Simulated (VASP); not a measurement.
Set up this calculation in VASP 6.6.1, as the native input.

| Item | Value |
| --- | --- |
| Task | relaxation of cell and atoms |
| Functional | LDA |
| Potentials or basis | VASP PAW PBE potentials, release 64 (Lu, H) |
| Cutoff | 600 eV |
| k mesh | 8 × 8 × 7 |
| Occupations | gaussian, width 0.1 eV |
| Spin | no spin polarisation |
| Dipole correction | no |
| Further INCAR settings | ALGO = Normal; EDIFF = 1e-07; IBRION = 2; EDIFFG = -0.02; NSW = 80; ISIF = 3 |

The structure of LuH2 lies in POSCAR:

```
LuH2
1.0
    3.1700000000      0.0000000000      0.0000000000
   -1.5850000000      2.7453005300      0.0000000000
    0.0000000000      0.0000000000      3.4870000000
Lu H
1 2
Direct
    0.0000000000      0.0000000000      0.0000000000
    0.3333333333      0.6666666667      0.5000000000
    0.6666666667      0.3333333333      0.5000000000
```

These files were run (other wordings do the same):

INCAR

```
PREC = Accurate ; ENCUT = 600
EDIFF = 1E-7 ; ISMEAR = 0
SIGMA = 0.1 ; LREAL = F
LASPH = T ; NELM = 60
ALGO = Normal ; ISIF = 3
LWAVE = F ; LCHARG = F
GGA = CA ; IBRION = 2
NSW = 80 ; EDIFFG = -0.02
```

KPOINTS

```
regular mesh
0
Gamma
  8 8 7
```

Potentials or basis: VASP PAW PBE potentials, release 64 (Lu, H).

Run with:

```bash
$ cat potpaw_PBE.64/Lu/POTCAR potpaw_PBE.64/H/POTCAR > POTCAR
$ mpirun -np 1 vasp_std > vasp.out
```

Results of the run:

The relaxed volume is 9.05 Å³/atom and the relaxed cell is a = 3.284 Å, b = 3.284 Å, c = 2.909 Å, α = 90.00°, β = 90.00°, γ = 120.00°. The space group after relaxing (to 0.1 Å) is P6/mmm (No. 191) and the energy gained by relaxing is 196.4 meV/atom. The ionic steps are 8, the pressure after relaxing is 0.0 GPa and the band gap on the k mesh is zero (an odd number of electrons rules out a gap without spin polarisation).

Caveat: a cell axis changed by over 15 % at a fixed basis, so the end point is rough; the PAW data sets were made with another functional, which shifts forces and pressure a little; spin-orbit coupling is left out, which moves the levels of the heavy elements; an odd number of electrons without spin polarisation forces a metal; a magnetic or distorted state may lie lower.

Wall time 110 s on 1 thread of Intel(R) Xeon(R) Processor (Emerald Rapids) (shared host), peak memory 0.18 GiB.
